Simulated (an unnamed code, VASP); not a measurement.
# Two plane-wave programs on YPd3

The input INCAR:

```
SYSTEM = YPd3
  PREC = Accurate
  ENCUT = 520
  EDIFF = 1E-6
  ISMEAR = -1
  SIGMA = 0.02
  LREAL = .FALSE.
  LASPH = .TRUE.
  NELM = 60
  ALGO = Normal
  ISIF = 2
  LWAVE = .FALSE.
  LCHARG = .TRUE.
  LELF = .TRUE.
  LVHAR = .TRUE.
  NBANDS = 28
```

The input KPOINTS:

```
Automatic mesh
0
G
  4 4 4
  0 0 0
```

POSCAR

```
YPd3
1.0
    4.0747687313      0.0000000000      0.0000000000
    0.0000000000      4.0747687313      0.0000000000
    0.0000000000      0.0000000000      4.0747687313
Y Pd
1 3
Direct
    0.9930500000      0.9899600000      0.9744700000
    0.9975000000      0.4609800000      0.4918200000
    0.5183600000      0.9635500000      0.5227500000
    0.4963100000      0.5300600000      0.0007300000
```

Input for the unnamed code:

```yaml
crystal:
  lattice:
    - [4.0747687312846415, 0.0, 0.0]
    - [0.0, 4.0747687312846415, 0.0]
    - [0.0, 0.0, 4.0747687312846415]
  atoms:
    - { symbol: "Y", position: [0.99305, 0.98996, 0.97447] }
    - { symbol: Pd, position: [0.9975, 0.46098, 0.49182] }
    - { symbol: Pd, position: [0.51836, 0.96355, 0.52275] }
    - { symbol: Pd, position: [0.49631, 0.53006, 0.00073] }
basis:
  ecutwfc: 540.0
  xc_grid: 2
kpoints:
  mp_grid:
    grid: [4, 4, 4]
hamiltonian:
  xc: lda
scf:
  convergence:
    dr2_threshold: 1.0e-09
  occupations:
    method: fermi_dirac
    width: 0.02
output:
  forces: true
  stress: true
```

Alike in both runs: task single point; functional LDA; k mesh 4 × 4 × 4; occupations fermi-dirac, width 0.02 eV; no spin polarisation.

|  | VASP | unnamed code |
| --- | --- | --- |
| version | VASP 6.6.1 | unnamed code |
| potentials or method | VASP PAW LDA potentials, release 64 (Y_sv, Pd), cutoff 520 eV | plane waves, PAW |
| valence electrons in the cell | 41 | 65 |

The unnamed code gave:

| Quantity | Value |
| --- | --- |
| pressure (GPa) | -3.3 |
| traceless stress, the component that is largest in VASP (GPa) | -1.92 |
| rms of the force components (eV/Å) | 0.670 |

What did VASP give for the same quantities?

Pressure (GPa): -3.0; traceless stress, the component that is largest in VASP (GPa): -1.93; rms of the force components (eV/Å): 0.678.

LDA's correlation is that of Perdew and Zunger in VASP and of Perdew and Wang (1992) in the unnamed code. Atom by atom the forces differ by 0.009 eV/Å (rms over components). VASP's potentials hold 41 valence electrons a cell and the unnamed code's 65, so a difference there can come from the potentials and not from the codes. The unnamed code's warnings: stress scf threshold loose.

The k mesh is coarse, so the values compare programs but aren't converged.
